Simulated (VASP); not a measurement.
# Li (Fm-3m) in VASP: single point with r2SCAN

Aim: the single point of Li with r2SCAN.

Everything below comes from runs of VASP 6.6.1. Logs are shortened: lines on timing, memory, paths and dates and some standing lists are left out, and cuts for length are marked.

### 1 The cell of the first run

Symmetry: Fm-3m, No. 225, cubic system. Conventional cell: a = 4.378 Å, b = 4.378 Å, c = 4.378 Å, α = 90.00°, β = 90.00°, γ = 90.00°. Li (site symmetry m-3m) has 12 Li at 3.10 Å within 4.1 Å.

This isn't the form of Li at room conditions, which is bcc.

### 2 Single point, r2SCAN

Contents of POSCAR:

```
Li
1.0
   -1.5477826066      1.5477826066      2.1889109289
    1.5477826066     -1.5477826066      2.1889109289
    1.5477826066      1.5477826066     -2.1889109289
Li
1
Direct
    0.0000000000      0.0000000000      0.0000000000
```

Contents of INCAR.step1:

```
  PREC = Accurate
  ENCUT = 520
  ISMEAR = 0
  SIGMA = 0.1
  LREAL = False
  LASPH = True
  NELM = 80
  NBANDS = 8
  GGA = PE
  ALGO = Normal
  EDIFF = 1E-4
  LWAVE = True
  LCHARG = False
```

Contents of INCAR.step2:

```
  PREC = Accurate
  ENCUT = 520
  EDIFF = 1E-6
  ISMEAR = 0
  SIGMA = 0.1
  LREAL = False
  LASPH = True
  NELM = 80
  ALGO = Normal
  ISIF = 2
  LWAVE = False
  LCHARG = False
  METAGGA = R2SCAN
  LMIXTAU = True
  NBANDS = 8
  ISTART = 1
```

Contents of KPOINTS:

```
Automatic mesh
0
Gamma
  26 26 26
```

Potentials or basis: VASP PAW PBE potentials, release 64 (Li_sv).

Started as:

```
$ cat potpaw_PBE.64/Li_sv/POTCAR > POTCAR
$ cp INCAR.step1 INCAR
$ mpirun -np 1 vasp_std > vasp.out
$ cp INCAR.step2 INCAR
$ mpirun -np 1 vasp_std > vasp.out
```

OUTCAR:

```text
PREC = Accurate
   ENCUT = 520
   EDIFF = 1E-6
   ISMEAR = 0
   LREAL = False
   LASPH = True
   NELM = 80
   ISIF = 2
   METAGGA = R2SCAN
   ISTART = 1

 ion  position               nearest neighbor table
   1  0.000  0.000  0.000-

  LATTYP: Found a face centered cubic cell.
 ALAT       =     4.3778060828

  Lattice vectors:

 A1 = (   1.5477826066,  -1.5477826066,  -2.1889109289)
 A2 = (   1.5477826066,   1.5477826066,  -2.1889109289)
 A3 = (   3.0955652132,   0.0000000000,   0.0000000000)

Analysis of symmetry for initial positions (statically):
=====================================================================
 Subroutine PRICEL returns:
 Original cell was already a primitive cell.

 Routine SETGRP: Setting up the symmetry group for a
 face centered cubic supercell.

 Subroutine GETGRP returns: Found 48 space group operations
 (whereof 48 operations were pure point group operations)
 out of a pool of 48 trial point group operations.

The static configuration has the point symmetry O_h .

Analysis of symmetry for dynamics (positions and initial velocities):
=====================================================================
 Subroutine PRICEL returns:
 Original cell was already a primitive cell.

 Routine SETGRP: Setting up the symmetry group for a
 face centered cubic supercell.

 Subroutine GETGRP returns: Found 48 space group operations
 (whereof 48 operations were pure point group operations)
 out of a pool of 48 trial point group operations.

The dynamic configuration has the point symmetry O_h .

 Subroutine INISYM returns: Found 48 space group operations
 (whereof 48 operations are pure point group operations),
 and found     1 'primitive' translations

----------------------------------------------------------------------------------------

                                     Primitive cell

  volume of cell :      20.9753

  direct lattice vectors                    reciprocal lattice vectors
    -1.547782607  1.547782607  2.188910929     0.000000000  0.323042783  0.228424096
     1.547782607 -1.547782607  2.188910929     0.323042783  0.000000000  0.228424096
     1.547782607  1.547782607 -2.188910929     0.323042783  0.323042783  0.000000000

  length of vectors
     3.095576368  3.095576368  3.095576368     0.395644041  0.395644041  0.456851484

  position of ions in fractional coordinates (direct lattice)
     0.000000000  0.000000000  0.000000000

  ion indices of the primitive-cell ions
   primitive index   ion index
                 1           1

----------------------------------------------------------------------------------------

 KPOINTS: Automatic mesh

Automatic generation of k-mesh.
 Grid dimensions read from file:
 generate k-points for:   26   26   26

 Generating k-lattice:

  Cartesian coordinates                     Fractional coordinates (reciprocal lattice)
     0.000000000  0.012424722  0.008785542     0.038461538  0.000000000  0.000000000
     0.012424722  0.000000000  0.008785542     0.000000000  0.038461538  0.000000000
     0.012424722  0.012424722  0.000000000     0.000000000  0.000000000  0.038461538

  Length of vectors
     0.015217078  0.015217078  0.017571211

  Shift w.r.t. Gamma in fractional coordinates (k-lattice)
     0.000000000  0.000000000  0.000000000

 Subroutine IBZKPT returns following result:
 ===========================================

 Found    511 irreducible k-points:

 Following reciprocal coordinates:
            Coordinates               Weight
  0.000000  0.000000  0.000000      1.000000
  0.038462 -0.000000  0.000000      8.000000
  0.076923 -0.000000  0.000000      8.000000
  0.115385  0.000000  0.000000      8.000000
  0.153846 -0.000000  0.000000      8.000000
  0.192308 -0.000000  0.000000      8.000000
[... 16 lines left out ...]
  0.346154  0.038462  0.000000     24.000000
  0.384615  0.038462  0.000000     24.000000
 [... further k-points ...]
   k-points           NKPTS =    511   k-points in BZ     NKDIM =    511   number of bands    NBANDS=      8
   number of dos      NEDOS =    301   number of ions     NIONS =      1
   total plane-waves  NPLWV =  13824
   dimension x,y,z NGX =    24 NGY =   24 NGZ =   24
   dimension x,y,z NGXF=    48 NGYF=   48 NGZF=   48
   ions per type =               1
   NGX,Y,Z   is equivalent  to a cutoff of  12.89, 12.89, 12.89 a.u.
   NGXF,Y,Z  is equivalent  to a cutoff of  25.78, 25.78, 25.78 a.u.
 SYSTEM =  unknown system
   PREC   = accura    normal or accurate (medium, high low for compatibility)
   ISTART =      1    job   : 0-new  1-cont  2-samecut
   ICHARG =      0    charge: 1-file 2-atom 10-const
   ISPIN  =      1    spin polarized calculation?
   LNONCOLLINEAR =      F non collinear calculations
   LSORBIT =      F    spin-orbit coupling
   LASPH  =      T    aspherical Exc in radial PAW
   ENCUT  =  520.0 eV  38.22 Ry    6.18 a.u.   5.76  5.76  5.76*2*pi/ulx,y,z
   NELM   =     80;   NELMIN=  2; NELMDL=  0     # of ELM steps
   EDIFF  = 0.1E-05   stopping-criterion for ELM
   LREAL  =      F    real-space projection
   EDIFFG = 0.1E-04   stopping-criterion for IOM
   NSW    =      0    number of steps for IOM
   IBRION =     -1    ionic relax: 0-MD 1-quasi-New 2-CG
   NFREE  =      0    steps in history (QN), initial steepest desc. (CG)
   ISIF   =      2    stress and relaxation
   ISYM   =      2    0-nonsym 1-usesym 2-fastsym
   POTIM  = 0.5000    time-step for ionic-motion
   TEBEG  =    0.0;   TEEND  =   0.0 temperature during run
   PSTRESS=    0.0 pullay stress
   NELECT =       3.0000    total number of electrons
   NUPDOWN=      -1.0000    fix difference up-down
   EMIN   =  10.00;   EMAX   =-10.00  energy-range for DOS
   EFERMI =   0.00;   METHOD = LEGACY
   ISMEAR =     0;   SIGMA  =   0.10  broadening in eV -4-tet -1-fermi 0-gaus
   EFERMI_NEDOS =   21; number of points for ismear=-14 and -15
   IALGO  =     38    algorithm
   IMIX   =      4    mixing-type and parameters
     AMIX     =   0.40;   BMIX     =  1.00
     AMIX_MAG =   1.60;   BMIX_MAG =  1.00
  volume/ion in A,a.u.               =      20.98       141.55
  Fermi-wavevector in a.u.,A,eV,Ry     =   0.856142  1.617874  9.972792  0.732980
  Thomas-Fermi vector in A             =   1.972999
   LORBIT       =      0    0 simple, 1 ext, 2 COOP (PROOUT), +10 PAW based schemes
   METAGGA = R2SCAN    functional components
   LHFCALC =     F    Hartree Fock is set to
   AEXX    =    0.0000 exact exchange contribution
   IVDW    =     0    specifies the selected vdW correction
   LEPSILON=     F    determine dielectric tensor
   LRPA    =     F    only Hartree local field effects (RPA)
 non-spin polarized calculation
 Gauss-broadening in eV      SIGMA  =   0.10
  energy-cutoff  :      520.00
  volume of cell :       20.98
 maximum number of plane-waves:       588
   NGX = 11   NGY = 11   NGZ = 11

 number of electron       3.0000001 magnetization

 Free energy of the ion-electron system (eV)
  ---------------------------------------------------
  ext. energy  EPLUGINS =         0.00000000
  ---------------------------------------------------
  free energy    TOTEN  =        -2.38528889 eV

  energy without entropy =       -2.38264886  energy(sigma->0) =       -2.38396887

 E-fermi :   0.5646     XC(G=0):  -7.3545

 val. band max:        0.5550812715   @ k =   0.5000  -0.0000   0.0000
 cond. band min:       0.5659212112   @ k =   0.5000   0.1923   0.0769
 fundamental gap:      0.0108399397
 Fermi energy:         0.5646285388

 k-point     1 :       0.0000    0.0000    0.0000
  band No.  band energies     occupation
      1     -47.6392      2.00000
      2      -3.2400      2.00000
      3      16.2062      0.00000
      4      16.2070      0.00000
      5      16.2078      0.00000
      6      19.5016      0.00000
      7      19.5018      0.00000
      8      19.5021      0.00000

 k-point     2 :       0.0385   -0.0000    0.0000
  band No.  band energies     occupation
      1     -47.6390      2.00000
      2      -3.2117      2.00000
      3      15.8001      0.00000
      4      16.1201      0.00000
      5      16.1210      0.00000
      6      19.1623      0.00000
      7      19.6419      0.00000
      8      19.6422      0.00000

 k-point     3 :       0.0769   -0.0000    0.0000
  band No.  band energies     occupation
      1     -47.6383      2.00000
      2      -3.1270      2.00000
      3      14.7927      0.00000
      4      15.8999      0.00000
      5      15.9009      0.00000
      6      18.9626      0.00000
      7      20.0124      0.00000
      8      20.0128      0.00000

 k-point     4 :       0.1154    0.0000    0.0000
  band No.  band energies     occupation
      1     -47.6372      2.00000
      2      -2.9856      2.00000
      3      13.5353      0.00000
      4      15.6197      0.00000
      5      15.6206      0.00000
      6      18.9870      0.00000
      7      20.4966      0.00000
      8      20.4970      0.00000

 k-point     5 :       0.1538   -0.0000    0.0000
  band No.  band energies     occupation
      1     -47.6358      2.00000
      2      -2.7878      2.00000
      3      12.2152      0.00000
      4      15.3324      0.00000
      5      15.3332      0.00000
      6      19.1197      0.00000
      7      20.8935      0.00000
      8      20.8940      0.00000
[... 177 lines left out ...]
 k-point    22 :       0.3077    0.0385    0.0000
  band No.  band energies     occupation
      1     -47.6274      2.00000
      2      -1.2715      2.00000
      3       6.9540      0.00000
      4      13.8203      0.00000
      5      14.9041      0.00000
      6      18.5086      0.00000
      7      18.7251      0.00000
      8      20.4282      0.00000

 k-point    23 :       0.3462    0.0385    0.0000
  band No.  band energies     occupation
      1     -47.6257      2.00000
      2      -0.8007      2.00000
      3       5.9321      0.00000
      4      13.7879      0.00000
      5      14.7219      0.00000
      6      18.0988      0.00000
      7      18.3476      0.00000
      8      20.1793      0.00000

 k-point    24 :       0.3846    0.0385    0.0000
  band No.  band energies     occupation
      1     -47.6244      2.00000
      2      -0.3083      2.00000
      3       5.0183      0.00000
      4      13.8083      0.00000
      5      14.5485      0.00000
      6      17.7325      0.00000
      7      18.0893      0.00000
      8      19.9336      0.00000

 [... further k-points ...]

------------------------ aborting loop because EDIFF is reached ----------------------------------------

  FORCE on cell =-STRESS in cart. coord.  units (eV):
  Direction    XX          YY          ZZ          XY          YZ          ZX
  --------------------------------------------------------------------------------------
  -------------------------------------------------------------------------------------
  Total       -0.0740735     -0.0740735     -0.0740745     -0.0000000      0.0000000     -0.0000000
  in kB       -5.6580289     -5.6580289     -5.6581105     -0.0000000      0.0000000     -0.0000000
  external PRESSURE =      -5.6580561 kB  Pullay stress =       0.0000000 kB

 VOLUME and BASIS-vectors are now :
 -----------------------------------------------------------------------------
  energy-cutoff  :      520.00
  volume of cell :       20.98
      direct lattice vectors                 reciprocal lattice vectors
    -1.547782607  1.547782607  2.188910929     0.000000000  0.323042783  0.228424096
     1.547782607 -1.547782607  2.188910929     0.323042783  0.000000000  0.228424096
     1.547782607  1.547782607 -2.188910929     0.323042783  0.323042783  0.000000000

 POSITION                                       TOTAL-FORCE (eV/Angst)
 -----------------------------------------------------------------------------------
      0.00000      0.00000      0.00000        -0.000000      0.000000      0.000000
 -----------------------------------------------------------------------------------
    total drift:                                0.000000      0.000000      0.000000

  FREE ENERGIE OF THE ION-ELECTRON SYSTEM (eV)
  ---------------------------------------------------
  free  energy   TOTEN  =        -2.3852888869 eV

  energy  without entropy=       -2.3826488622  energy(sigma->0) =       -2.38396887
```

Run time: 5.1 min. Hardware: 1 thread of Intel Xeon Platinum 8375C at 2.90GHz (Ice Lake), shared host; peak memory 0.18 GiB.

What came out:

- Free energy: -2.3853 eV
- Band gap on the k mesh: zero (an odd number of electrons rules out a gap without spin polarisation)

Caveat: the cutoff is under 1.25 times the usual one of these potentials, so pressure, stress and relaxed cells hold a basis-set (Pulay) error; the PAW data sets were made with another functional, which shifts forces and pressure a little.
